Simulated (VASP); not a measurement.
**Sr3Ti2O7: single point with PBEsol**

The system is Sr3Ti2O7, a slab with vacuum.

```
Sr O Ti
1.0
     3.89112    0.00000    0.00000
     0.00000    3.89112    0.00000
     0.00000    0.00000   22.78224
Sr O Ti
3 7 2
Cartesian
  0.0000 0.0000 7.5000
  0.0000 0.0000 11.3911
  0.0000 0.0000 15.2822
  1.9456 1.9456 7.5000
  0.0000 1.9456 9.4456
  1.9456 0.0000 9.4456
  1.9456 1.9456 11.3911
  0.0000 1.9456 13.3367
  1.9456 0.0000 13.3367
  1.9456 1.9456 15.2822
  1.9456 1.9456 9.4456
  1.9456 1.9456 13.3367
```

* Program: VASP 6.6.1
* Task: single point
* Functional: PBEsol
* Potentials or basis: VASP PAW PBE potentials, release 64 (Sr_sv, O, Ti_sv)
* Cutoff: 520 eV
* k mesh: 7 × 7 × 1
* Occupations: gaussian, width 0.05 eV
* Spin: no spin polarisation
* Dipole correction: yes
* Further INCAR settings: ALGO = Normal; EDIFF = 1e-06; NBANDS = 60; NELMDL = -8

| Property | Result |
| --- | --- |
| Largest force | 1.485 eV/Å |
| Band gap on the k mesh | 2.09 eV (least direct gap 2.28 eV) |

Forces on the atoms (eV/Å):
```
Sr   0.000  0.000  1.485
Sr   0.000  0.000  0.000
Sr   0.000  0.000 -1.485
O    0.000  0.000 -0.902
O    0.000  0.000 -0.057
O    0.000  0.000 -0.057
O    0.000  0.000  0.000
O    0.000  0.000  0.057
O    0.000  0.000  0.057
O    0.000  0.000  0.902
Ti   0.000  0.000 -0.748
Ti   0.000  0.000  0.748
```

Levels at points of the mesh, in eV from the valence-band top:
```csv
k point,band 45,band 46,band 47,band 48,band 49,band 50,band 51,band 52
"(0.00, 0.00, 0.00)",-0.46,-0.46,-0.19,-0.19,2.09,2.15,2.19,2.30
```

Wall time 13 min on 1 thread of Oxide Virtual Turin-like Processor, on a shared host, peak memory 0.48 GiB.

Caveat: the PAW data sets were made with another functional, which shifts forces and pressure a little.
